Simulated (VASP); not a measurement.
Write the native input for VASP 6.6.1 that does the following.

```
Task                   : relaxation of cell and atoms
Functional             : PBE
Potentials or basis    : VASP PAW PBE potentials, release 64 (Sr_sv, Zr_sv, O)
Cutoff                 : 600 eV
k mesh                 : 8 × 8 × 8
Occupations            : gaussian, width 0.1 eV
Spin                   : no spin polarisation
Dipole correction      : no
Further INCAR settings : ALGO = Normal; EDIFF = 1e-07; IBRION = 2; EDIFFG = -0.01; NSW = 100; ISIF = 3
```

The structure of Sr3ZrO4 lies in POSCAR:

```
Sr3ZrO4
1.0
    5.0184425840      0.0000000000      0.0000000000
    0.0000000000      5.0184425840      0.0000000000
    0.0000000000      0.0000000000      5.0184425840
Sr Zr O
3 1 4
Direct
    0.0000000000      0.0000000000      0.5000000000
    0.0000000000      0.5000000000      0.0000000000
    0.5000000000      0.0000000000      0.0000000000
    0.5000000000      0.5000000000      0.5000000000
    0.0000000000      0.0000000000      0.0000000000
    0.5000000000      0.5000000000      0.0000000000
    0.5000000000      0.0000000000      0.5000000000
    0.0000000000      0.5000000000      0.5000000000
```

The cell was generated, and may not be a known phase.

These files were run (other wordings do the same):

INCAR

```
SYSTEM = Sr3ZrO4
PREC = Accurate
ENCUT = 600
EDIFF = 1E-7
ISMEAR = 0
SIGMA = 0.1
LREAL = .FALSE.
LASPH = .TRUE.
NELM = 120
ALGO = Normal
ISIF = 3
LWAVE = .FALSE.
LCHARG = .FALSE.
GGA = PE
IBRION = 2
NSW = 100
EDIFFG = -0.01
GGA_COMPAT = .FALSE.
NELMIN = 4
```

KPOINTS

```
regular mesh
0
G
  8 8 8
  0 0 0
```

Potentials or basis: VASP PAW PBE potentials, release 64 (Sr_sv, Zr_sv, O).

Launch:

```bash
$ cat potpaw_PBE.64/Sr_sv/POTCAR potpaw_PBE.64/Zr_sv/POTCAR potpaw_PBE.64/O/POTCAR > POTCAR
$ mpirun -np 1 vasp_std > vasp.out
```

It gave:

| Quantity | Value |
| --- | --- |
| Pressure after relaxing | 0.0 GPa |
| Band gap on the k mesh | zero (bands 33 and 34 overlap by 2.41 eV) |

Caveat: the relaxation stopped at its first step, so nothing moved.

It took 2.6 min on 1 thread of Oxide Virtual Turin-like Processor, on a shared host, peak memory 0.33 GiB.
